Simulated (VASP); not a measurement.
# SnGe5Se6 (P-3m1) in VASP: single point with PBE

Aim: the single point of SnGe5Se6 with PBE.

All numbers are computed with VASP 6.6.1; they aren't measurements. Logs are shortened: lines on timing, memory, paths and dates and some standing lists are left out, and cuts for length are marked.

### 1 The cell of the first run

It takes space group P-3m1 (No. 164, trigonal). Conventional cell: a = 4.046 Å, b = 4.046 Å, c = 19.897 Å, α = 90.00°, β = 90.00°, γ = 120.00°. Within 4.2 Å of Sn (site symmetry -3m) lie 6 Se at 2.99 Å and 6 Sn at 4.05 Å and 6 Ge at 4.19 Å. Within 3.7 Å of Ge (site symmetry -3m) lie 6 Se at 2.84 Å. Within 3.7 Å of Ge (site symmetry 3m) lie 6 Se at 2.84 Å. Within 3.7 Å of Ge (site symmetry 3m) lie 6 Se at 2.84 Å. Within 3.7 Å of Se (site symmetry 3m) lie 6 Ge at 2.84 Å. Within 3.7 Å of Se (site symmetry 3m) lie 6 Ge at 2.84 Å. Within 3.7 Å of Se (site symmetry 3m) lie 3 Ge at 2.84 Å and 3 Sn at 2.99 Å.

### 2 Single point, PBE

Contents of INCAR:

```
  PREC = Accurate
  ENCUT = 520
  EDIFF = 1E-6
  ISMEAR = 0
  SIGMA = 0.01
  LREAL = False
  LASPH = True
  NELM = 100
  ALGO = Normal
  ISIF = 2
  LWAVE = False
  LCHARG = False
  GGA = PE
  NBANDS = 72
```

Contents of KPOINTS:

```
Automatic mesh
0
Gamma
  12 12 2
```

Contents of POSCAR:

```
SnGe5Se6
1.0
    4.0462718940      0.0000000000      0.0000000000
   -2.0231359470      3.5041742508      0.0000000000
    0.0000000000      0.0000000000     19.8968188661
Sn Ge Se
1 5 6
Direct
    0.0000000000      0.0000000000      0.5000000000
    0.0000000000      0.0000000000      0.0000000000
    0.3333333333      0.6666666667      0.8372991761
    0.6666666667      0.3333333333      0.6748657720
    0.3333333333      0.6666666667      0.3251342280
    0.6666666667      0.3333333333      0.1627008239
    0.6666666667      0.3333333333      0.9186341090
    0.0000000000      0.0000000000      0.7559932466
    0.3333333333      0.6666666667      0.5937889463
    0.6666666667      0.3333333333      0.4062110537
    0.0000000000      0.0000000000      0.2440067534
    0.3333333333      0.6666666667      0.0813658910
```

Potentials or basis: VASP PAW PBE potentials, release 64 (Sn_d, Ge_d, Se).

Launch:

```
$ cat potpaw_PBE.64/Sn_d/POTCAR potpaw_PBE.64/Ge_d/POTCAR potpaw_PBE.64/Se/POTCAR > POTCAR
$ mpirun -np 1 vasp_std > vasp.out
```

OUTCAR:

```text
PREC = Accurate
   ENCUT = 520
   EDIFF = 1E-6
   ISMEAR = 0
   LREAL = False
   LASPH = True
   NELM = 100
   ISIF = 2
   GGA = PE

 ion  position               nearest neighbor table
   1  0.000  0.000  0.500-   9 2.99  10 2.99   9 2.99  10 2.99  10 2.99   9 2.99
   2  0.000  0.000  0.000-   7 2.84  12 2.84  12 2.84   7 2.84   7 2.84  12 2.84
   3  0.333  0.667  0.837-   8 2.84   8 2.84   8 2.84   7 2.84   7 2.84   7 2.84
   4  0.667  0.333  0.675-   9 2.84   9 2.84   9 2.84   8 2.84   8 2.84   8 2.84
   5  0.333  0.667  0.325-  10 2.84  10 2.84  10 2.84  11 2.84  11 2.84  11 2.84
   6  0.667  0.333  0.163-  11 2.84  11 2.84  11 2.84  12 2.84  12 2.84  12 2.84
   7  0.667  0.333  0.919-   3 2.84   3 2.84   3 2.84   2 2.84   2 2.84   2 2.84
   8  0.000  0.000  0.756-   4 2.84   4 2.84   4 2.84   3 2.84   3 2.84   3 2.84
   9  0.333  0.667  0.594-   4 2.84   4 2.84   4 2.84   1 2.99   1 2.99   1 2.99
  10  0.667  0.333  0.406-   5 2.84   5 2.84   5 2.84   1 2.99   1 2.99   1 2.99
  11  0.000  0.000  0.244-   5 2.84   5 2.84   5 2.84   6 2.84   6 2.84   6 2.84
  12  0.333  0.667  0.081-   6 2.84   6 2.84   6 2.84   2 2.84   2 2.84   2 2.84

  LATTYP: Found a hexagonal cell.
 ALAT       =     4.0462718940
 C/A-ratio  =     4.9173212743

  Lattice vectors:

 A1 = (   4.0462718940,   0.0000000000,   0.0000000000)
 A2 = (  -2.0231359470,   3.5041742508,   0.0000000000)
 A3 = (   0.0000000000,   0.0000000000,  19.8968188661)

Analysis of symmetry for initial positions (statically):
=====================================================================
 Subroutine PRICEL returns:
 Original cell was already a primitive cell.

 Routine SETGRP: Setting up the symmetry group for a
 hexagonal supercell.

 Subroutine GETGRP returns: Found 12 space group operations
 (whereof 12 operations were pure point group operations)
 out of a pool of 24 trial point group operations.

The static configuration has the point symmetry D_3d.

Analysis of symmetry for dynamics (positions and initial velocities):
=====================================================================
 Subroutine PRICEL returns:
 Original cell was already a primitive cell.

 Routine SETGRP: Setting up the symmetry group for a
 hexagonal supercell.

 Subroutine GETGRP returns: Found 12 space group operations
 (whereof 12 operations were pure point group operations)
 out of a pool of 24 trial point group operations.

The dynamic configuration has the point symmetry D_3d.

 Subroutine INISYM returns: Found 12 space group operations
 (whereof 12 operations are pure point group operations),
 and found     1 'primitive' translations

----------------------------------------------------------------------------------------

                                     Primitive cell

  volume of cell :     282.1138

  direct lattice vectors                    reciprocal lattice vectors
     4.046271894  0.000000000  0.000000000     0.247141079  0.142686968  0.000000000
    -2.023135947  3.504174251  0.000000000     0.000000000  0.285373936  0.000000000
     0.000000000  0.000000000 19.896818866     0.000000000  0.000000000  0.050259291

  length of vectors
     4.046271894  4.046271894 19.896818866     0.285373936  0.285373936  0.050259291

  position of ions in fractional coordinates (direct lattice)
     0.000000000  0.000000000  0.500000000
     0.000000000  0.000000000  0.000000000
     0.333333333  0.666666667  0.837299176
     0.666666667  0.333333333  0.674865772
     0.333333333  0.666666667  0.325134228
     0.666666667  0.333333333  0.162700824
     0.666666667  0.333333333  0.918634109
     0.000000000  0.000000000  0.755993247
     0.333333333  0.666666667  0.593788946
     0.666666667  0.333333333  0.406211054
     0.000000000  0.000000000  0.244006753
     0.333333333  0.666666667  0.081365891

  ion indices of the primitive-cell ions
   primitive index   ion index
                 1           1
                 2           2
                 3           3
                 4           4
                 5           5
                 6           6
                 7           7
                 8           8
                 9           9
                10          10
                11          11
                12          12

----------------------------------------------------------------------------------------

 KPOINTS: Automatic mesh

Automatic generation of k-mesh.
 Grid dimensions read from file:
 generate k-points for:   12   12    2

 Generating k-lattice:

  Cartesian coordinates                     Fractional coordinates (reciprocal lattice)
     0.020595090  0.011890581  0.000000000     0.083333333  0.000000000  0.000000000
     0.000000000  0.023781161  0.000000000     0.000000000  0.083333333  0.000000000
     0.000000000  0.000000000  0.025129645     0.000000000  0.000000000  0.500000000

  Length of vectors
     0.023781161  0.023781161  0.025129645

  Shift w.r.t. Gamma in fractional coordinates (k-lattice)
     0.000000000  0.000000000  0.000000000

 Subroutine IBZKPT returns following result:
 ===========================================

 Found     38 irreducible k-points:

 Following reciprocal coordinates:
            Coordinates               Weight
  0.000000  0.000000  0.000000      1.000000
  0.083333  0.000000  0.000000      6.000000
  0.166667  0.000000  0.000000      6.000000
  0.250000  0.000000  0.000000      6.000000
  0.333333  0.000000  0.000000      6.000000
  0.416667 -0.000000  0.000000      6.000000
[... 16 lines left out ...]
  0.250000  0.000000  0.500000      6.000000
  0.333333  0.000000  0.500000      6.000000
 [... further k-points ...]
   k-points           NKPTS =     38   k-points in BZ     NKDIM =     38   number of bands    NBANDS=     72
   number of dos      NEDOS =    301   number of ions     NIONS =     12
   total plane-waves  NPLWV = 135000
   dimension x,y,z NGX =    30 NGY =   30 NGZ =  150
   dimension x,y,z NGXF=    60 NGYF=   60 NGZF=  300
   ions per type =               1   5   6
   NGX,Y,Z   is equivalent  to a cutoff of  12.33, 12.33, 12.53 a.u.
   NGXF,Y,Z  is equivalent  to a cutoff of  24.65, 24.65, 25.07 a.u.
 SYSTEM =  unknown system
   PREC   = accura    normal or accurate (medium, high low for compatibility)
   ISTART =      0    job   : 0-new  1-cont  2-samecut
   ICHARG =      2    charge: 1-file 2-atom 10-const
   ISPIN  =      1    spin polarized calculation?
   LNONCOLLINEAR =      F non collinear calculations
   LSORBIT =      F    spin-orbit coupling
   LASPH  =      T    aspherical Exc in radial PAW
   ENCUT  =  520.0 eV  38.22 Ry    6.18 a.u.   7.52  7.52 36.99*2*pi/ulx,y,z
   NELM   =    100;   NELMIN=  2; NELMDL= -5     # of ELM steps
   EDIFF  = 0.1E-05   stopping-criterion for ELM
   LREAL  =      F    real-space projection
   EDIFFG = 0.1E-04   stopping-criterion for IOM
   NSW    =      0    number of steps for IOM
   IBRION =     -1    ionic relax: 0-MD 1-quasi-New 2-CG
   NFREE  =      0    steps in history (QN), initial steepest desc. (CG)
   ISIF   =      2    stress and relaxation
   ISYM   =      2    0-nonsym 1-usesym 2-fastsym
   POTIM  = 0.5000    time-step for ionic-motion
   TEBEG  =    0.0;   TEEND  =   0.0 temperature during run
   PSTRESS=    0.0 pullay stress
   NELECT =     120.0000    total number of electrons
   NUPDOWN=      -1.0000    fix difference up-down
   EMIN   =  10.00;   EMAX   =-10.00  energy-range for DOS
   EFERMI =   0.00;   METHOD = LEGACY
   ISMEAR =     0;   SIGMA  =   0.01  broadening in eV -4-tet -1-fermi 0-gaus
   EFERMI_NEDOS =   21; number of points for ismear=-14 and -15
   IALGO  =     38    algorithm
   IMIX   =      4    mixing-type and parameters
     AMIX     =   0.40;   BMIX     =  1.00
     AMIX_MAG =   1.60;   BMIX_MAG =  1.00
  volume/ion in A,a.u.               =      23.51       158.65
  Fermi-wavevector in a.u.,A,eV,Ry     =   1.231196  2.326623 20.624296  1.515843
  Thomas-Fermi vector in A             =   2.366015
   LORBIT       =      0    0 simple, 1 ext, 2 COOP (PROOUT), +10 PAW based schemes
   GGA     = PE    functional components
   LHFCALC =     F    Hartree Fock is set to
   AEXX    =    0.0000 exact exchange contribution
   IVDW    =     0    specifies the selected vdW correction
   LEPSILON=     F    determine dielectric tensor
   LRPA    =     F    only Hartree local field effects (RPA)
 non-spin polarized calculation
 Gauss-broadening in eV      SIGMA  =   0.01
  energy-cutoff  :      520.00
  volume of cell :      282.11
 maximum number of plane-waves:      7645
   NGX = 15   NGY = 15   NGZ = 73

 number of electron     119.9999986 magnetization

 Free energy of the ion-electron system (eV)
  ---------------------------------------------------
  ext. energy  EPLUGINS =         0.00000000
  ---------------------------------------------------
  free energy    TOTEN  =       -50.37890439 eV

  energy without entropy =      -50.37890439  energy(sigma->0) =      -50.37890439

 E-fermi :   5.1699     XC(G=0):  -9.9421

 val. band max:        5.1021484152   @ k =   0.0000   0.0000   0.0000
 cond. band min:       5.2298111306   @ k =   0.5000   0.0000   0.0000
 fundamental gap:      0.1276627154
 Fermi energy:         5.1699010626

 k-point     1 :       0.0000    0.0000    0.0000
  band No.  band energies     occupation
      1     -20.0496      2.00000
      2     -20.0496      2.00000
      3     -20.0463      2.00000
      4     -20.0455      2.00000
      5     -20.0455      2.00000
      6     -20.0448      2.00000
[... 64 lines left out ...]
     71       7.9078      0.00000
     72       7.9080      0.00000
[... 1723 lines left out ...]
     71       8.7073      0.00000
     72       8.7739      0.00000

 [... further k-points ...]

------------------------ aborting loop because EDIFF is reached ----------------------------------------

  FORCE on cell =-STRESS in cart. coord.  units (eV):
  Direction    XX          YY          ZZ          XY          YZ          ZX
  --------------------------------------------------------------------------------------
  -------------------------------------------------------------------------------------
  Total        0.0043820      0.0043820      0.0251162      0.0000000      0.0000000      0.0000000
  in kB        0.0248861      0.0248861      0.1426398      0.0000000      0.0000000      0.0000000
  external PRESSURE =       0.0641373 kB  Pullay stress =       0.0000000 kB

 VOLUME and BASIS-vectors are now :
 -----------------------------------------------------------------------------
  energy-cutoff  :      520.00
  volume of cell :      282.11
      direct lattice vectors                 reciprocal lattice vectors
     4.046271894  0.000000000  0.000000000     0.247141079  0.142686968  0.000000000
    -2.023135947  3.504174251  0.000000000     0.000000000  0.285373936  0.000000000
     0.000000000  0.000000000 19.896818866     0.000000000  0.000000000  0.050259291

 POSITION                                       TOTAL-FORCE (eV/Angst)
 -----------------------------------------------------------------------------------
      0.00000      0.00000      9.94841         0.000000      0.000000      0.000000
      0.00000      0.00000      0.00000         0.000000      0.000000      0.000000
     -0.00000      2.33612     16.65959        -0.000000     -0.000000      0.001482
      2.02314      1.16806     13.42768        -0.000000      0.000000      0.005346
     -0.00000      2.33612      6.46914        -0.000000     -0.000000     -0.005346
      2.02314      1.16806      3.23723         0.000000      0.000000     -0.001482
      2.02314      1.16806     18.27790        -0.000000      0.000000     -0.001235
      0.00000      0.00000     15.04186        -0.000000     -0.000000     -0.001885
     -0.00000      2.33612     11.81451        -0.000000     -0.000000     -0.004840
      2.02314      1.16806      8.08231         0.000000      0.000000      0.004840
      0.00000      0.00000      4.85496        -0.000000      0.000000      0.001885
     -0.00000      2.33612      1.61892         0.000000      0.000000      0.001235
 -----------------------------------------------------------------------------------
    total drift:                               -0.000000      0.000000      0.000000

  FREE ENERGIE OF THE ION-ELECTRON SYSTEM (eV)
  ---------------------------------------------------
  free  energy   TOTEN  =       -50.3789043939 eV

  energy  without entropy=      -50.3789043939  energy(sigma->0) =      -50.37890439
```

It took 20 min on 1 thread of Intel Xeon (Emerald Rapids), shared host; peak memory 0.75 GiB.

What came out:

```yaml
Free_energy: -50.3789 eV
Pressure: 0.0 GPa
Largest_force: 0.005 eV/Å
Band_gap_on_the_k_mesh: 0.13 eV (least direct gap 0.16 eV)
```

Forces on the atoms (eV/Å):
```
Sn   0.000  0.000  0.000
Ge   0.000  0.000  0.000
Ge   0.000  0.000  0.001
Ge   0.000  0.000  0.005
Ge   0.000  0.000 -0.005
Ge   0.000  0.000 -0.001
Se   0.000  0.000 -0.001
Se   0.000  0.000 -0.002
Se   0.000  0.000 -0.005
Se   0.000  0.000  0.005
Se   0.000  0.000  0.002
Se   0.000  0.000  0.001
```

Caveat: spin-orbit coupling is left out, which moves the levels of the heavy elements.
